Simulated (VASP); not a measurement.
A run of VASP 6.6.1 is set up as follows.

Contents of INCAR:

```
PREC = Accurate ; ENCUT = 520
EDIFF = 1E-6 ; ISMEAR = 0
SIGMA = 0.1 ; LREAL = F
LASPH = T ; NELM = 100
ALGO = Normal ; ISIF = 2
LWAVE = F ; LCHARG = T
GGA = PE ; LELF = T
LVHAR = T ; NBANDS = 30
```

File KPOINTS:

```
Automatic mesh
0
Gamma
  4 4 4
```

File POSCAR:

```
LaSiO
1.0
    4.1518195900      0.0000000000      0.0000000000
    0.0000000000      4.1518195900      0.0000000000
    0.0000000000      0.0000000000      6.5525723900
La Si O
2 2 2
Direct
    0.0000000000      0.0000000000      0.0000000000
    0.5000000000      0.5000000000      0.0000000000
    0.5000000000      0.0000000000      0.6790000200
    0.0000000000      0.5000000000      0.3209999800
    0.5000000000      0.0000000000      0.1750000000
    0.0000000000      0.5000000000      0.8250000000
```

Potentials or basis: VASP PAW PBE potentials, release 64 (La, Si, O).

Run with:

```sh
$ cat potpaw_PBE.64/La/POTCAR potpaw_PBE.64/Si/POTCAR potpaw_PBE.64/O/POTCAR > POTCAR
$ mpirun -np 1 vasp_std > vasp.out
```

**Question.** Estimate the pressure.

**Answer.** 18.7 GPa.

**Question.** Predict the band gap on the k mesh.

**Answer.** Zero (bands 21 and 22 overlap by 1.06 eV).

Stress tensor (GPa, compression positive):
```
22.60  0.00  0.00
 0.00 22.60  0.00
 0.00  0.00 10.95
```

Caveat: the k points lie up to 0.38 Å⁻¹ apart, too coarse for converged energies and pressures of a metal; spin-orbit coupling is left out, which moves the levels of the heavy elements; forces of over 1 eV/Å act on the atoms, so gaps and moduli don't describe the material at rest.

Time and hardware: the PBE single point behind this (6 atoms in its input) needed 43 s of wall time on one MPI rank of AMD EPYC 9R45 (Zen 5). The host was shared, so the time is rough.
